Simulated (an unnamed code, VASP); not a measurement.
## Ti in VASP and in the unnamed code

Contents of INCAR:

```
SYSTEM = Ti
ALGO     = Fast           ! electronic algorithm
EDIFF    = 1E-6           ! SCF threshold, eV
ENCUT    = 520            ! plane-wave cutoff, eV
GGA      = PS             ! functional
ISIF     = 2              ! what is computed and relaxed
ISMEAR   = 0              ! smearing method
LASPH    = .TRUE.         ! aspherical terms in the spheres
LCHARG   = .FALSE.        ! write CHGCAR
LREAL    = .FALSE.        ! projectors in reciprocal space
LWAVE    = .FALSE.        ! write WAVECAR
NBANDS   = 19             ! bands
NELM     = 80             ! most SCF steps
PREC     = Accurate       ! precision mode
SIGMA    = 0.15           ! smearing width, eV
```

Contents of KPOINTS:

```
k-points
0
G
  18 18 10
  0 0 0
```

POSCAR

```
Ti
1.0
    2.9001878204      0.0000000000      0.0000000000
   -1.4500939102      2.5116363282      0.0000000000
    0.0000000000      0.0000000000      4.5908109184
Ti
2
Direct
    0.3333333333      0.6666666667      0.2500000000
    0.6666666667      0.3333333333      0.7500000000
```

Input for the unnamed code:

```yaml
crystal:
  lattice:
    - [2.9001878204, 0.0, 0.0]
    - [-1.4500939102, 2.5116363282, 0.0]
    - [0.0, 0.0, 4.5908109184]
  atoms:
    - { symbol: Ti, position: [0.3333333333, 0.6666666667, 0.25] }
    - { symbol: Ti, position: [0.6666666667, 0.3333333333, 0.75] }
basis:
  ecutwfc: 520.0
kpoints:
  mp_grid: { grid: [18, 18, 10] }
hamiltonian:
  xc: pbesol
  pseudopotentials: { kind: paw, paw: { folder: soft_1 } }
scf:
  occupations: { method: gaussian, width: 0.15 }
output:
  forces: true
  stress: true
  eigenvalues: true
```

Alike in both runs: task single point; functional PBEsol; k mesh 18 × 18 × 10; occupations gaussian, width 0.15 eV; no spin polarisation.

|  | VASP | unnamed code |
| --- | --- | --- |
| version | VASP 6.6.1 | unnamed code |
| potentials or method | VASP PAW PBE potentials, release 64 (Ti_sv) | scalar-relativistic, plane waves, PAW |
| plane-wave cutoff (eV) | 520 | 520 |
| valence electrons in the cell | 24 | 24 |

|  | VASP | unnamed code | unnamed code less VASP |
| --- | --- | --- | --- |
| gap on the k mesh at the Fermi level (eV) | none | none | - |
| pressure (GPa) | -0.2 | 0.0 | +0.27 |

VASP's potentials were made for PBE, not for PBEsol, and the unnamed code warns of the same on its side. A gap of «none» marks a metal or a gap that the smearing closes.

Run times:

|  | VASP | unnamed code |
| --- | --- | --- |
| wall time | not given | 12 s |
| run on | 1 core | 1 thread |
| processor | AMD EPYC 7R43 (Zen 3) | Arm Neoverse N1 |
| launch command | `mpirun -np 1 vasp_std > vasp.out` | `dft run input.yaml --threads 1 --pin off --max-ram 2048MiB --backend cpu --events-out ev --progress --plain --runs-dir out` |

Each run was timed once on a shared host, so it is rough. A time includes anything else that the run computed. The unnamed code was a development build.
